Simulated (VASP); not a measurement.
# Si (Fd-3m) in VASP: single point with r2SCAN

Aim: the single point of Si with r2SCAN.

Program: VASP 6.6.1. These are calculated values, not measurements. Logs are shortened: lines on timing, memory, paths and dates and some standing lists are left out, and cuts for length are marked.

## 1. The cell of the first run

Symmetry: Fd-3m, No. 227, cubic system. The conventional cell has a = 5.444 Å, b = 5.444 Å, c = 5.444 Å, α = 90.00°, β = 90.00°, γ = 90.00°. Si (site symmetry -43m) has 4 Si at 2.36 Å within 3.1 Å.

## 2. Single point, r2SCAN

File POSCAR:

```
Si
1.0
    0.0000000000      2.7221160715      2.7221160715
    2.7221160715      0.0000000000      2.7221160715
    2.7221160715      2.7221160715      0.0000000000
Si
2
Direct
    0.0000000000      0.0000000000      0.0000000000
    0.2500000000      0.2500000000      0.2500000000
```

File INCAR.step1:

```
SYSTEM = Si
ALGO = Normal
EDIFF = 1E-5
ENCUT = 550
GGA = PE
GGA_COMPAT = .False.
ISMEAR = 0
LASPH = .True.
LCHARG = .False.
LREAL = .False.
LWAVE = .True.
NBANDS = 11
NELM = 120
PREC = Accurate
SIGMA = 0.02
```

File INCAR.step2:

```
SYSTEM = Si
ALGO = Normal
EDIFF = 1E-6
ENCUT = 550
GGA_COMPAT = .False.
ISIF = 2
ISMEAR = 0
ISTART = 1
LASPH = .True.
LCHARG = .False.
LMIXTAU = .True.
LREAL = .False.
LWAVE = .False.
METAGGA = R2SCAN
NBANDS = 11
NELM = 120
PREC = Accurate
SIGMA = 0.02
```

File KPOINTS:

```
k-points
0
Gamma
  10 10 10
  0 0 0
```

Potentials or basis: VASP PAW PBE potentials, release 64 (Si).

Started as:

```sh
$ cat potpaw_PBE.64/Si/POTCAR > POTCAR
$ cp INCAR.step1 INCAR
$ mpirun -np 1 vasp_std > vasp.out
$ cp INCAR.step2 INCAR
$ mpirun -np 1 vasp_std > vasp.out
```

OUTCAR:

```text
SYSTEM = Si
   EDIFF = 1E-6
   ENCUT = 550
   ISIF = 2
   ISMEAR = 0
   ISTART = 1
   LASPH = .True.
   LREAL = .False.
   METAGGA = R2SCAN
   NELM = 120
   PREC = Accurate

 ion  position               nearest neighbor table
   1  0.000  0.000  0.000-   2 2.36   2 2.36   2 2.36   2 2.36
   2  0.250  0.250  0.250-   1 2.36   1 2.36   1 2.36   1 2.36

  LATTYP: Found a face centered cubic cell.
 ALAT       =     5.4442321430

  Lattice vectors:

 A1 = (   0.0000000000,   2.7221160715,   2.7221160715)
 A2 = (   2.7221160715,   0.0000000000,   2.7221160715)
 A3 = (   2.7221160715,   2.7221160715,   0.0000000000)

Analysis of symmetry for initial positions (statically):
=====================================================================
 Subroutine PRICEL returns:
 Original cell was already a primitive cell.

 Routine SETGRP: Setting up the symmetry group for a
 face centered cubic supercell.

 Subroutine GETGRP returns: Found 48 space group operations
 (whereof 24 operations were pure point group operations)
 out of a pool of 48 trial point group operations.

The static configuration has the point symmetry T_d .
 The point group associated with its full space group is O_h .

Analysis of symmetry for dynamics (positions and initial velocities):
=====================================================================
 Subroutine PRICEL returns:
 Original cell was already a primitive cell.

 Routine SETGRP: Setting up the symmetry group for a
 face centered cubic supercell.

 Subroutine GETGRP returns: Found 48 space group operations
 (whereof 24 operations were pure point group operations)
 out of a pool of 48 trial point group operations.

The dynamic configuration has the point symmetry T_d .
 The point group associated with its full space group is O_h .

 Subroutine INISYM returns: Found 48 space group operations
 (whereof 24 operations are pure point group operations),
 and found     1 'primitive' translations

----------------------------------------------------------------------------------------

                                     Primitive cell

  volume of cell :      40.3413

  direct lattice vectors                    reciprocal lattice vectors
     0.000000000  2.722116071  2.722116071    -0.183680632  0.183680632  0.183680632
     2.722116071  0.000000000  2.722116071     0.183680632 -0.183680632  0.183680632
     2.722116071  2.722116071  0.000000000     0.183680632  0.183680632 -0.183680632

  length of vectors
     3.849653467  3.849653467  3.849653467     0.318144187  0.318144187  0.318144187

  position of ions in fractional coordinates (direct lattice)
     0.000000000  0.000000000  0.000000000
     0.250000000  0.250000000  0.250000000

  ion indices of the primitive-cell ions
   primitive index   ion index
                 1           1
                 2           2

----------------------------------------------------------------------------------------

 KPOINTS: k-points

Automatic generation of k-mesh.
 Grid dimensions read from file:
 generate k-points for:   10   10   10

 Generating k-lattice:

  Cartesian coordinates                     Fractional coordinates (reciprocal lattice)
    -0.018368063  0.018368063  0.018368063     0.100000000  0.000000000  0.000000000
     0.018368063 -0.018368063  0.018368063     0.000000000  0.100000000  0.000000000
     0.018368063  0.018368063 -0.018368063     0.000000000  0.000000000  0.100000000

  Length of vectors
     0.031814419  0.031814419  0.031814419

  Shift w.r.t. Gamma in fractional coordinates (k-lattice)
     0.000000000  0.000000000  0.000000000

 Subroutine IBZKPT returns following result:
 ===========================================

 Found     47 irreducible k-points:

 Following reciprocal coordinates:
            Coordinates               Weight
  0.000000  0.000000  0.000000      1.000000
  0.100000  0.000000  0.000000      8.000000
  0.200000  0.000000  0.000000      8.000000
  0.300000  0.000000  0.000000      8.000000
  0.400000  0.000000  0.000000      8.000000
  0.500000  0.000000  0.000000      4.000000
[... 16 lines left out ...]
  0.300000  0.300000  0.000000      6.000000
  0.400000  0.300000  0.000000     24.000000
 [... further k-points ...]
   k-points           NKPTS =     47   k-points in BZ     NKDIM =     47   number of bands    NBANDS=     11
   number of dos      NEDOS =    301   number of ions     NIONS =      2
   total plane-waves  NPLWV =  27000
   dimension x,y,z NGX =    30 NGY =   30 NGZ =   30
   dimension x,y,z NGXF=    60 NGYF=   60 NGZF=   60
   ions per type =               2
   NGX,Y,Z   is equivalent  to a cutoff of  12.96, 12.96, 12.96 a.u.
   NGXF,Y,Z  is equivalent  to a cutoff of  25.91, 25.91, 25.91 a.u.
 SYSTEM =  Si
   PREC   = accura    normal or accurate (medium, high low for compatibility)
   ISTART =      1    job   : 0-new  1-cont  2-samecut
   ICHARG =      0    charge: 1-file 2-atom 10-const
   ISPIN  =      1    spin polarized calculation?
   LNONCOLLINEAR =      F non collinear calculations
   LSORBIT =      F    spin-orbit coupling
   LASPH  =      T    aspherical Exc in radial PAW
   ENCUT  =  550.0 eV  40.42 Ry    6.36 a.u.   7.36  7.36  7.36*2*pi/ulx,y,z
   NELM   =    120;   NELMIN=  2; NELMDL=  0     # of ELM steps
   EDIFF  = 0.1E-05   stopping-criterion for ELM
   LREAL  =      F    real-space projection
   EDIFFG = 0.1E-04   stopping-criterion for IOM
   NSW    =      0    number of steps for IOM
   IBRION =     -1    ionic relax: 0-MD 1-quasi-New 2-CG
   NFREE  =      0    steps in history (QN), initial steepest desc. (CG)
   ISIF   =      2    stress and relaxation
   ISYM   =      2    0-nonsym 1-usesym 2-fastsym
   POTIM  = 0.5000    time-step for ionic-motion
   TEBEG  =    0.0;   TEEND  =   0.0 temperature during run
   PSTRESS=    0.0 pullay stress
   NELECT =       8.0000    total number of electrons
   NUPDOWN=      -1.0000    fix difference up-down
   EMIN   =  10.00;   EMAX   =-10.00  energy-range for DOS
   EFERMI =   0.00;   METHOD = LEGACY
   ISMEAR =     0;   SIGMA  =   0.02  broadening in eV -4-tet -1-fermi 0-gaus
   EFERMI_NEDOS =   21; number of points for ismear=-14 and -15
   IALGO  =     38    algorithm
   IMIX   =      4    mixing-type and parameters
     AMIX     =   0.40;   BMIX     =  1.00
     AMIX_MAG =   1.60;   BMIX_MAG =  1.00
  volume/ion in A,a.u.               =      20.17       136.12
  Fermi-wavevector in a.u.,A,eV,Ry     =   0.954673  1.804071 12.400369  0.911401
  Thomas-Fermi vector in A             =   2.083442
   LORBIT       =      0    0 simple, 1 ext, 2 COOP (PROOUT), +10 PAW based schemes
   METAGGA = R2SCAN    functional components
   LHFCALC =     F    Hartree Fock is set to
   AEXX    =    0.0000 exact exchange contribution
   IVDW    =     0    specifies the selected vdW correction
   LEPSILON=     F    determine dielectric tensor
   LRPA    =     F    only Hartree local field effects (RPA)
 non-spin polarized calculation
 Gauss-broadening in eV      SIGMA  =   0.02
  energy-cutoff  :      550.00
  volume of cell :       40.34
 maximum number of plane-waves:      1243
 NGX is ok and might be reduce to    30

 number of electron       8.0000001 magnetization

 Free energy of the ion-electron system (eV)
  ---------------------------------------------------
  ext. energy  EPLUGINS =         0.00000000
  ---------------------------------------------------
  free energy    TOTEN  =       -17.54965216 eV

  energy without entropy =      -17.54965216  energy(sigma->0) =      -17.54965216

 E-fermi :   5.7976     XC(G=0):  -9.8252

 val. band max:        5.6621105863   @ k =   0.0000   0.0000   0.0000
 cond. band min:       6.4551221249   @ k =   0.4000   0.4000   0.0000
 fundamental gap:      0.7930115387
 Fermi energy:         5.7975859475

 k-point     1 :       0.0000    0.0000    0.0000
  band No.  band energies     occupation
      1      -6.8110      2.00000
      2       5.6621      2.00000
      3       5.6621      2.00000
      4       5.6621      2.00000
      5       8.4172      0.00000
      6       8.4172      0.00000
      7       8.4172      0.00000
      8       9.5592      0.00000
      9      13.7852      0.00000
     10      13.7852      0.00000
     11      14.3310      0.00000

 k-point     2 :       0.1000    0.0000    0.0000
  band No.  band energies     occupation
      1      -6.6741      2.00000
      2       4.4973      2.00000
      3       5.4543      2.00000
      4       5.4543      2.00000
      5       8.4989      0.00000
      6       8.7243      0.00000
      7       8.7243      0.00000
      8      10.4464      0.00000
      9      13.4342      0.00000
     10      13.4342      0.00000
     11      14.8691      0.00000

 k-point     3 :       0.2000    0.0000    0.0000
  band No.  band energies     occupation
      1      -6.2699      2.00000
      2       2.5639      2.00000
      3       5.0530      2.00000
      4       5.0530      2.00000
      5       8.1895      0.00000
      6       9.2620      0.00000
      7       9.2620      0.00000
      8      12.2562      0.00000
      9      13.1276      0.00000
     10      13.1276      0.00000
     11      15.5097      0.00000

 k-point     4 :       0.3000    0.0000    0.0000
  band No.  band energies     occupation
      1      -5.6267      2.00000
      2       0.6994      2.00000
      3       4.6982      2.00000
      4       4.6982      2.00000
      5       7.8387      0.00000
      6       9.4485      0.00000
      7       9.4485      0.00000
      8      13.7115      0.00000
      9      13.7115      0.00000
     10      13.8905      0.00000
     11      15.2645      0.00000

 k-point     5 :       0.4000    0.0000    0.0000
  band No.  band energies     occupation
      1      -4.8472      2.00000
      2      -0.8421      2.00000
      3       4.4724      2.00000
      4       4.4724      2.00000
      5       7.6010      0.00000
      6       9.3310      0.00000
      7       9.3310      0.00000
      8      14.1035      0.00000
      9      15.1796      0.00000
     10      15.1796      0.00000
     11      16.4863      0.00000
[... 211 lines left out ...]
 k-point    21 :      -0.3000    0.2000    0.0000
  band No.  band energies     occupation
      1      -4.6502      2.00000
      2      -0.2633      2.00000
      3       2.0905      2.00000
      4       4.2762      2.00000
      5       8.4012      0.00000
      6      10.5038      0.00000
      7      10.6485      0.00000
      8      12.8868      0.00000
      9      12.9047      0.00000
     10      15.8521      0.00000
     11      18.3145      0.00000

 k-point    22 :      -0.2000    0.2000    0.0000
  band No.  band energies     occupation
      1      -5.4005      2.00000
      2       1.0328      2.00000
      3       2.5589      2.00000
      4       4.7688      2.00000
      5       8.8516      0.00000
      6       9.9322      0.00000
      7      10.3177      0.00000
      8      11.8729      0.00000
      9      12.1657      0.00000
     10      17.1165      0.00000
     11      17.1511      0.00000

 k-point    23 :       0.3000    0.3000    0.0000
  band No.  band energies     occupation
      1      -5.1898      2.00000
      2       1.1019      2.00000
      3       3.3256      2.00000
      4       3.3256      2.00000
      5       6.7333      0.00000
      6       8.3692      0.00000
      7      12.7473      0.00000
      8      12.7473      0.00000
      9      15.4871      0.00000
     10      15.6238      0.00000
     11      18.9364      0.00000

 k-point    24 :       0.4000    0.3000    0.0000
  band No.  band energies     occupation
      1      -4.5484      2.00000
      2       0.0437      2.00000
      3       2.6901      2.00000
      4       3.1096      2.00000
      5       6.9304      0.00000
      6       8.1856      0.00000
      7      13.0971      0.00000
      8      13.1877      0.00000
      9      16.7065      0.00000
     10      17.1972      0.00000
     11      18.5884      0.00000

 [... further k-points ...]

------------------------ aborting loop because EDIFF is reached ----------------------------------------

  FORCE on cell =-STRESS in cart. coord.  units (eV):
  Direction    XX          YY          ZZ          XY          YZ          ZX
  --------------------------------------------------------------------------------------
  -------------------------------------------------------------------------------------
  Total       -0.0597457     -0.0597457     -0.0597457      0.0000000     -0.0000000      0.0000000
  in kB       -2.3728344     -2.3728344     -2.3728344      0.0000000     -0.0000000      0.0000000
  external PRESSURE =      -2.3728344 kB  Pullay stress =       0.0000000 kB

 VOLUME and BASIS-vectors are now :
 -----------------------------------------------------------------------------
  energy-cutoff  :      550.00
  volume of cell :       40.34
      direct lattice vectors                 reciprocal lattice vectors
     0.000000000  2.722116071  2.722116071    -0.183680632  0.183680632  0.183680632
     2.722116071  0.000000000  2.722116071     0.183680632 -0.183680632  0.183680632
     2.722116071  2.722116071  0.000000000     0.183680632  0.183680632 -0.183680632

 POSITION                                       TOTAL-FORCE (eV/Angst)
 -----------------------------------------------------------------------------------
      0.00000      0.00000      0.00000         0.000000      0.000000      0.000000
      1.36106      1.36106      1.36106        -0.000000     -0.000000     -0.000000
 -----------------------------------------------------------------------------------
    total drift:                               -0.000000     -0.000000     -0.000000

  FREE ENERGIE OF THE ION-ELECTRON SYSTEM (eV)
  ---------------------------------------------------
  free  energy   TOTEN  =       -17.5496521561 eV

  energy  without entropy=      -17.5496521561  energy(sigma->0) =      -17.54965216
```

It took 2.7 min on 1 thread of Intel Xeon 8481C, shared host; peak memory 0.17 GiB.

What came out:

* Free energy: -17.5497 eV
* Pressure: -0.2 GPa
* Band gap on the k mesh: 0.79 eV (least direct gap 2.76 eV)

Levels at points of the mesh, in eV from the valence-band top:
```tsv
k point	band 2	band 3	band 4	band 5	band 6	band 7
(0.00, 0.00, 0.00)	0.00	0.00	0.00	2.76	2.76	2.76
(0.50, 0.00, 0.00)	-7.23	-1.27	-1.27	1.86	3.59	3.59
(0.50, 0.50, 0.00)	-8.13	-2.99	-2.99	0.94	0.94	10.81
```

Caveat: the PAW data sets were made with another functional, which shifts forces and pressure a little.
